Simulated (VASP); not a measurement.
# GaAs (gw) (Imm2) in VASP: a series of runs

The runs below take GaAs (gw) through single point, with PBEsol.

All numbers are computed with VASP 6.6.1; they aren't measurements. Logs are shortened: lines on timing, memory, paths and dates and some standing lists are left out, and cuts for length are marked.

**1. The cell of the first run**

The structure is orthorhombic, space group Imm2 (No. 44). Conventional cell: a = 3.981 Å, b = 4.042 Å, c = 5.716 Å, α = 90.00°, β = 90.00°, γ = 90.00°. Ga (site symmetry mm2) has 4 As at 2.46 to 2.47 Å within 3.2 Å. As (site symmetry mm2) has 4 Ga at 2.46 to 2.47 Å within 3.2 Å.

**2. Single point, PBEsol**

Contents of INCAR:

```
  ALGO = Normal
  EDIFF = 1E-6
  ENCUT = 500
  GGA = PS
  GGA_COMPAT = False
  ISIF = 2
  ISMEAR = 0
  LASPH = True
  LCHARG = False
  LREAL = False
  LWAVE = False
  NBANDS = 16
  NELM = 120
  PREC = Accurate
  SIGMA = 0.01
```

Contents of KPOINTS:

```
k-points
0
Gamma
  4 4 4
```

Contents of POSCAR:

```
GaAs
1.0
   -0.0216132464      2.8363978602      2.8580111066
    2.8363978602     -0.0216132464      2.8580111066
    2.8147846138      2.8147846138      0.0000000000
Ga As
1 1
Direct
   -0.0010120431     -0.0010120431      0.0010120431
    0.2510120431      0.2510120431      0.2489879569
```

Potentials or basis: VASP PAW PBE potentials, release 64 (Ga_d, As).

Launch:

```console
> cat potpaw_PBE.64/Ga_d/POTCAR potpaw_PBE.64/As/POTCAR > POTCAR
> mpirun -np 1 vasp_std > vasp.out
```

OUTCAR:

```text
EDIFF = 1E-6
   ENCUT = 500
   GGA = PS
   ISIF = 2
   ISMEAR = 0
   LASPH = True
   LREAL = False
   NELM = 120
   PREC = Accurate

 ion  position               nearest neighbor table
   1  0.999  0.999  0.001-   2 2.46   2 2.46   2 2.47   2 2.47
   2  0.251  0.251  0.249-   1 2.46   1 2.46   1 2.47   1 2.47

  LATTYP: Found a body centered orthorhombic cell.
 ALAT       =     3.9807065760
 B/A-ratio  =     1.0153569451
 C/A-ratio  =     1.4359315624

  Lattice vectors:

 A1 = (   0.0216132464,  -2.8363978602,  -2.8580111066)
 A2 = (  -0.0216132464,   2.8363978602,  -2.8580111066)
 A3 = (   2.8363978602,  -0.0216132464,   2.8580111066)

Analysis of symmetry for initial positions (statically):
=====================================================================
 Subroutine PRICEL returns:
 Original cell was already a primitive cell.

 Routine SETGRP: Setting up the symmetry group for a
 body centered orthorhombic supercell.

 Subroutine GETGRP returns: Found  4 space group operations
 (whereof  4 operations were pure point group operations)
 out of a pool of  8 trial point group operations.

The static configuration has the point symmetry C_2v.

Analysis of symmetry for dynamics (positions and initial velocities):
=====================================================================
 Subroutine PRICEL returns:
 Original cell was already a primitive cell.

 Routine SETGRP: Setting up the symmetry group for a
 body centered orthorhombic supercell.

 Subroutine GETGRP returns: Found  4 space group operations
 (whereof  4 operations were pure point group operations)
 out of a pool of  8 trial point group operations.

The dynamic configuration has the point symmetry C_2v.

 Subroutine INISYM returns: Found  4 space group operations
 (whereof  4 operations are pure point group operations),
 and found     1 'primitive' translations

----------------------------------------------------------------------------------------

                                     Primitive cell

  volume of cell :      45.9836

  direct lattice vectors                    reciprocal lattice vectors
    -0.021613246  2.836397860  2.858011107    -0.174946836  0.174946836  0.174946836
     2.836397860 -0.021613246  2.858011107     0.174946836 -0.174946836  0.174946836
     2.814784614  2.814784614  0.000000000     0.177633485  0.177633485 -0.174946836

  length of vectors
     4.026642204  4.026642204  3.980706576     0.303016808  0.303016808  0.306126943

  position of ions in fractional coordinates (direct lattice)
     0.998987957  0.998987957  0.001012043
     0.251012043  0.251012043  0.248987957

  ion indices of the primitive-cell ions
   primitive index   ion index
                 1           1
                 2           2

----------------------------------------------------------------------------------------

 KPOINTS: k-points

Automatic generation of k-mesh.
 Grid dimensions read from file:
 generate k-points for:    4    4    4

 Generating k-lattice:

  Cartesian coordinates                     Fractional coordinates (reciprocal lattice)
    -0.043736709  0.043736709  0.043736709     0.250000000  0.000000000  0.000000000
     0.043736709 -0.043736709  0.043736709     0.000000000  0.250000000  0.000000000
     0.044408371  0.044408371 -0.043736709     0.000000000  0.000000000  0.250000000

  Length of vectors
     0.075754202  0.075754202  0.076531736

  Shift w.r.t. Gamma in fractional coordinates (k-lattice)
     0.000000000  0.000000000  0.000000000

 Subroutine IBZKPT returns following result:
 ===========================================

 Found     18 irreducible k-points:

 Following reciprocal coordinates:
            Coordinates               Weight
  0.000000  0.000000  0.000000      1.000000
  0.250000  0.000000  0.000000      4.000000
  0.500000  0.000000  0.000000      2.000000
  0.250000  0.250000  0.000000      2.000000
  0.500000  0.250000  0.000000      4.000000
 -0.250000  0.250000  0.000000      2.000000
[... 10 lines left out ...]
  0.250000  0.250000  0.500000      2.000000
 -0.250000  0.250000  0.500000      2.000000
   k-points           NKPTS =     18   k-points in BZ     NKDIM =     18   number of bands    NBANDS=     16
   number of dos      NEDOS =    301   number of ions     NIONS =      2
   total plane-waves  NPLWV =  27000
   dimension x,y,z NGX =    30 NGY =   30 NGZ =   30
   dimension x,y,z NGXF=    60 NGYF=   60 NGZF=   60
   ions per type =               1   1
   NGX,Y,Z   is equivalent  to a cutoff of  12.39, 12.39, 12.53 a.u.
   NGXF,Y,Z  is equivalent  to a cutoff of  24.77, 24.77, 25.06 a.u.
 SYSTEM =  unknown system
   PREC   = accura    normal or accurate (medium, high low for compatibility)
   ISTART =      0    job   : 0-new  1-cont  2-samecut
   ICHARG =      2    charge: 1-file 2-atom 10-const
   ISPIN  =      1    spin polarized calculation?
   LNONCOLLINEAR =      F non collinear calculations
   LSORBIT =      F    spin-orbit coupling
   LASPH  =      T    aspherical Exc in radial PAW
   ENCUT  =  500.0 eV  36.75 Ry    6.06 a.u.   7.34  7.34  7.26*2*pi/ulx,y,z
   NELM   =    120;   NELMIN=  2; NELMDL= -5     # of ELM steps
   EDIFF  = 0.1E-05   stopping-criterion for ELM
   LREAL  =      F    real-space projection
   EDIFFG = 0.1E-04   stopping-criterion for IOM
   NSW    =      0    number of steps for IOM
   IBRION =     -1    ionic relax: 0-MD 1-quasi-New 2-CG
   NFREE  =      0    steps in history (QN), initial steepest desc. (CG)
   ISIF   =      2    stress and relaxation
   ISYM   =      2    0-nonsym 1-usesym 2-fastsym
   POTIM  = 0.5000    time-step for ionic-motion
   TEBEG  =    0.0;   TEEND  =   0.0 temperature during run
   PSTRESS=    0.0 pullay stress
   NELECT =      18.0000    total number of electrons
   NUPDOWN=      -1.0000    fix difference up-down
   EMIN   =  10.00;   EMAX   =-10.00  energy-range for DOS
   EFERMI =   0.00;   METHOD = LEGACY
   ISMEAR =     0;   SIGMA  =   0.01  broadening in eV -4-tet -1-fermi 0-gaus
   EFERMI_NEDOS =   21; number of points for ismear=-14 and -15
   IALGO  =     38    algorithm
   IMIX   =      4    mixing-type and parameters
     AMIX     =   0.40;   BMIX     =  1.00
     AMIX_MAG =   1.60;   BMIX_MAG =  1.00
  volume/ion in A,a.u.               =      22.99       155.16
  Fermi-wavevector in a.u.,A,eV,Ry     =   1.197562  2.263064 19.512860  1.434155
  Thomas-Fermi vector in A             =   2.333474
   LORBIT       =      0    0 simple, 1 ext, 2 COOP (PROOUT), +10 PAW based schemes
   GGA     = PS    functional components
   LHFCALC =     F    Hartree Fock is set to
   AEXX    =    0.0000 exact exchange contribution
   IVDW    =     0    specifies the selected vdW correction
   LEPSILON=     F    determine dielectric tensor
   LRPA    =     F    only Hartree local field effects (RPA)
 non-spin polarized calculation
 Gauss-broadening in eV      SIGMA  =   0.01
  energy-cutoff  :      500.00
  volume of cell :       45.98
 maximum number of plane-waves:      1211
 NGX is ok and might be reduce to    30
   NGX = 15   NGY = 15   NGZ = 15

 number of electron      17.9999989 magnetization

 Free energy of the ion-electron system (eV)
  ---------------------------------------------------
  ext. energy  EPLUGINS =         0.00000000
  ---------------------------------------------------
  free energy    TOTEN  =        -8.90335469 eV

  energy without entropy =       -8.90335469  energy(sigma->0) =       -8.90335469

 E-fermi :   3.8094     XC(G=0):  -9.6705

 val. band max:        3.7674983600   @ k =   0.0000   0.0000   0.0000
 cond. band min:       3.9985630783   @ k =   0.0000   0.0000   0.0000
 fundamental gap:      0.2310647183
 Fermi energy:         3.8093731085

 k-point     1 :       0.0000    0.0000    0.0000
  band No.  band energies     occupation
      1     -11.1129      2.00000
      2     -11.1111      2.00000
      3     -11.1107      2.00000
      4     -11.0379      2.00000
      5     -11.0368      2.00000
      6      -8.9375      2.00000
[... 8 lines left out ...]
     15      13.6502      0.00000
     16      13.8020      0.00000

 k-point     2 :       0.2500    0.0000    0.0000
  band No.  band energies     occupation
      1     -11.1499      2.00000
      2     -11.1017      2.00000
      3     -11.1004      2.00000
      4     -11.0376      2.00000
      5     -11.0367      2.00000
      6      -8.2681      2.00000
[... 8 lines left out ...]
     15      12.5430      0.00000
     16      12.7062      0.00000

 k-point     3 :       0.5000    0.0000    0.0000
  band No.  band energies     occupation
      1     -11.1830      2.00000
      2     -11.0940      2.00000
      3     -11.0930      2.00000
      4     -11.0342      2.00000
      5     -11.0337      2.00000
      6      -7.2359      2.00000
[... 8 lines left out ...]
     15      15.2628      0.00000
     16      15.4460      0.00000

 k-point     4 :       0.2500    0.2500    0.0000
  band No.  band energies     occupation
      1     -11.1708      2.00000
      2     -11.0887      2.00000
      3     -11.0881      2.00000
      4     -11.0473      2.00000
      5     -11.0321      2.00000
      6      -8.0345      2.00000
[... 8 lines left out ...]
     15      14.7839      0.00000
     16      14.7867      0.00000
[... 210 lines left out ...]
 k-point    16 :       0.5000    0.0000    0.5000
  band No.  band energies     occupation
      1     -11.2153      2.00000
      2     -11.0656      2.00000
      3     -11.0654      2.00000
      4     -11.0620      2.00000
      5     -11.0246      2.00000
      6      -6.4691      2.00000
[... 8 lines left out ...]
     15      16.6118      0.00000
     16      16.8434      0.00000

 k-point    17 :       0.2500    0.2500    0.5000
  band No.  band energies     occupation
      1     -11.1837      2.00000
      2     -11.0906      2.00000
      3     -11.0868      2.00000
      4     -11.0406      2.00000
      5     -11.0351      2.00000
      6      -7.2953      2.00000
[... 8 lines left out ...]
     15      14.0751      0.00000
     16      16.1719      0.00000

 k-point    18 :      -0.2500    0.2500    0.5000
  band No.  band energies     occupation
      1     -11.2027      2.00000
      2     -11.0826      2.00000
      3     -11.0699      2.00000
      4     -11.0487      2.00000
      5     -11.0324      2.00000
      6      -6.4150      2.00000
[... 8 lines left out ...]
     15      15.7666      0.00000
     16      16.8701      0.00000

------------------------ aborting loop because EDIFF is reached ----------------------------------------

  FORCE on cell =-STRESS in cart. coord.  units (eV):
  Direction    XX          YY          ZZ          XY          YZ          ZX
  --------------------------------------------------------------------------------------
  -------------------------------------------------------------------------------------
  Total       -0.1301560     -0.1301560     -0.2741556      0.2217383      0.0000000      0.0000000
  in kB       -4.5349436     -4.5349436     -9.5522280      7.7258852      0.0000000      0.0000000
  external PRESSURE =      -6.2073717 kB  Pullay stress =       0.0000000 kB

 VOLUME and BASIS-vectors are now :
 -----------------------------------------------------------------------------
  energy-cutoff  :      500.00
  volume of cell :       45.98
      direct lattice vectors                 reciprocal lattice vectors
    -0.021613246  2.836397860  2.858011107    -0.174946836  0.174946836  0.174946836
     2.836397860 -0.021613246  2.858011107     0.174946836 -0.174946836  0.174946836
     2.814784614  2.814784614  0.000000000     0.177633485  0.177633485 -0.174946836

 POSITION                                       TOTAL-FORCE (eV/Angst)
 -----------------------------------------------------------------------------------
      2.81478      2.81478      5.71024         0.000000      0.000000      0.009674
      1.40739      1.40739      1.43479        -0.000000     -0.000000     -0.009674
 -----------------------------------------------------------------------------------
    total drift:                                0.000001      0.000001     -0.000252

  FREE ENERGIE OF THE ION-ELECTRON SYSTEM (eV)
  ---------------------------------------------------
  free  energy   TOTEN  =        -8.9033546858 eV

  energy  without entropy=       -8.9033546858  energy(sigma->0) =       -8.90335469
```

It took 14 s on 1 thread of Intel Xeon 6975P-C, shared host; peak memory 0.17 GiB.

Results:

- Free energy: -8.9034 eV
- Pressure: -0.6 GPa
- Largest force: 0.010 eV/Å
- Band gap on the k mesh: 0.23 eV, direct

Forces in eV/Å, atoms in the order of the input:
```
Ga   0.000  0.000  0.010
As   0.000  0.000 -0.010
```

Caveat: the k points lie up to 0.48 Å⁻¹ apart; the PAW data sets were made with another functional, which shifts forces and pressure a little.

**3. Single point, PBEsol**

Contents of INCAR:

```
SYSTEM = GaAs
PREC = Accurate ; ENCUT = 500
EDIFF = 1E-6 ; ISMEAR = 0
SIGMA = 0.01 ; LREAL = .False.
LASPH = .True. ; NELM = 120
ALGO = Normal ; ISIF = 2
LWAVE = .False. ; LCHARG = .True.
GGA = PS ; LELF = .True.
LVHAR = .True. ; NBANDS = 16
GGA_COMPAT = .False.
```

Contents of KPOINTS:

```
Automatic mesh
0
Gamma
  4 4 4
  0 0 0
```

POSCAR is that of step 2.

Potentials or basis: VASP PAW PBE potentials, release 64 (Ga_d, As).

Launch:

```console
> cat potpaw_PBE.64/Ga_d/POTCAR potpaw_PBE.64/As/POTCAR > POTCAR
> mpirun -np 1 vasp_std > vasp.out
```

OUTCAR:

```text
SYSTEM = GaAs
   PREC = Accurate
   ENCUT = 500
   EDIFF = 1E-6
   ISMEAR = 0
   LREAL = .False.
   LASPH = .True.
   NELM = 120
   ISIF = 2
   GGA = PS

 ion  position               nearest neighbor table
   1  0.999  0.999  0.001-   2 2.46   2 2.46   2 2.47   2 2.47
   2  0.251  0.251  0.249-   1 2.46   1 2.46   1 2.47   1 2.47

  LATTYP: Found a body centered orthorhombic cell.
 ALAT       =     3.9807065760
 B/A-ratio  =     1.0153569451
 C/A-ratio  =     1.4359315624

  Lattice vectors:

 A1 = (   0.0216132464,  -2.8363978602,  -2.8580111066)
 A2 = (  -0.0216132464,   2.8363978602,  -2.8580111066)
 A3 = (   2.8363978602,  -0.0216132464,   2.8580111066)

Analysis of symmetry for initial positions (statically):
=====================================================================
 Subroutine PRICEL returns:
 Original cell was already a primitive cell.

 Routine SETGRP: Setting up the symmetry group for a
 body centered orthorhombic supercell.

 Subroutine GETGRP returns: Found  4 space group operations
 (whereof  4 operations were pure point group operations)
 out of a pool of  8 trial point group operations.

[... 154 lines left out ...]
  energy without entropy =       -8.90335469  energy(sigma->0) =       -8.90335469

 E-fermi :   3.8094     XC(G=0):  -9.6705

 val. band max:        3.7674983600   @ k =   0.0000   0.0000   0.0000
 cond. band min:       3.9985630783   @ k =   0.0000   0.0000   0.0000
 fundamental gap:      0.2310647183
 Fermi energy:         3.8093731085

 k-point     1 :       0.0000    0.0000    0.0000
  band No.  band energies     occupation
      1     -11.1129      2.00000
      2     -11.1111      2.00000
      3     -11.1107      2.00000
      4     -11.0379      2.00000
      5     -11.0368      2.00000
      6      -8.9375      2.00000
[... 319 lines left out ...]
      3     -11.0699      2.00000
      4     -11.0487      2.00000
      5     -11.0324      2.00000
      6      -6.4150      2.00000
[... 8 lines left out ...]
     15      15.7666      0.00000
     16      16.8701      0.00000

------------------------ aborting loop because EDIFF is reached ----------------------------------------

  FORCE on cell =-STRESS in cart. coord.  units (eV):
  Direction    XX          YY          ZZ          XY          YZ          ZX
  --------------------------------------------------------------------------------------
  -------------------------------------------------------------------------------------
  Total       -0.1301560     -0.1301560     -0.2741556      0.2217383      0.0000000      0.0000000
  in kB       -4.5349436     -4.5349436     -9.5522280      7.7258852      0.0000000      0.0000000
  external PRESSURE =      -6.2073717 kB  Pullay stress =       0.0000000 kB

 VOLUME and BASIS-vectors are now :
 -----------------------------------------------------------------------------
  energy-cutoff  :      500.00
  volume of cell :       45.98
      direct lattice vectors                 reciprocal lattice vectors
    -0.021613246  2.836397860  2.858011107    -0.174946836  0.174946836  0.174946836
     2.836397860 -0.021613246  2.858011107     0.174946836 -0.174946836  0.174946836
     2.814784614  2.814784614  0.000000000     0.177633485  0.177633485 -0.174946836

 POSITION                                       TOTAL-FORCE (eV/Angst)
 -----------------------------------------------------------------------------------
      2.81478      2.81478      5.71024         0.000000      0.000000      0.009674
      1.40739      1.40739      1.43479        -0.000000     -0.000000     -0.009674
 -----------------------------------------------------------------------------------
    total drift:                                0.000001      0.000001     -0.000252

  FREE ENERGIE OF THE ION-ELECTRON SYSTEM (eV)
  ---------------------------------------------------
  free  energy   TOTEN  =        -8.9033546858 eV

  energy  without entropy=       -8.9033546858  energy(sigma->0) =       -8.90335469
```

OSZICAR:

```text
N       E                     dE             d eps       ncg     rms          rms(c)
DAV:   1     0.839045106188E+02    0.83905E+02   -0.89251E+03   576   0.150E+03
DAV:   2    -0.289303822133E+01   -0.86798E+02   -0.82098E+02   688   0.306E+02
DAV:   3    -0.903082853263E+01   -0.61378E+01   -0.61210E+01   680   0.639E+01
DAV:   4    -0.912661754002E+01   -0.95789E-01   -0.95771E-01   744   0.902E+00
DAV:   5    -0.912774295323E+01   -0.11254E-02   -0.11253E-02   696   0.870E-01    0.295E+00
DAV:   6    -0.893930773902E+01    0.18844E+00   -0.25232E-01   864   0.939E+00    0.174E+00
DAV:   7    -0.890458711089E+01    0.34721E-01   -0.67901E-02   816   0.207E+00    0.554E-01
DAV:   8    -0.890299981203E+01    0.15873E-02   -0.11229E-02   720   0.118E+00    0.111E-01
DAV:   9    -0.890327176071E+01   -0.27195E-03   -0.83731E-04   688   0.357E-01    0.461E-02
DAV:  10    -0.890332355072E+01   -0.51790E-04   -0.65494E-05   792   0.820E-02    0.251E-02
DAV:  11    -0.890335475216E+01   -0.31201E-04   -0.36470E-05   640   0.617E-02    0.289E-03
DAV:  12    -0.890335468580E+01    0.66359E-07   -0.12078E-06   632   0.172E-02
   1 F= -.89033547E+01 E0= -.89033547E+01  d E =-.213754E-11
```

Run time: 12 s. Hardware: 1 thread of Intel Xeon 6975P-C, shared host; peak memory 0.17 GiB.

What came out:

- Free energy: -8.9034 eV
- Pressure: -0.6 GPa
- Largest force: 0.010 eV/Å
- Band gap on the k mesh: 0.23 eV, direct

Forces on the atoms (eV/Å):
```
Ga   0.000  0.000  0.010
As   0.000  0.000 -0.010
```

Levels at points of the mesh, in eV from the valence-band top:
```csv
k point,band 6,band 7,band 8,band 9,band 10,band 11,band 12,band 13
"(0.00, 0.00, 0.00)",-12.71,-0.12,-0.11,0.00,0.23,3.49,3.59,3.65
"(0.50, 0.00, 0.00)",-11.00,-6.70,-1.22,-1.11,0.85,4.46,4.55,7.51
"(0.50, 0.50, 0.00)",-10.27,-6.90,-2.78,-2.60,1.25,1.58,9.86,9.92
"(0.00, 0.00, 0.50)",-10.94,-6.67,-1.25,-1.23,0.71,4.43,4.44,7.42
"(0.50, 0.00, 0.50)",-10.24,-6.86,-2.74,-2.74,1.26,1.46,9.86,9.88
```

Caveat: the k points lie up to 0.48 Å⁻¹ apart; the PAW data sets were made with another functional, which shifts forces and pressure a little. A k mesh can miss the band edges.
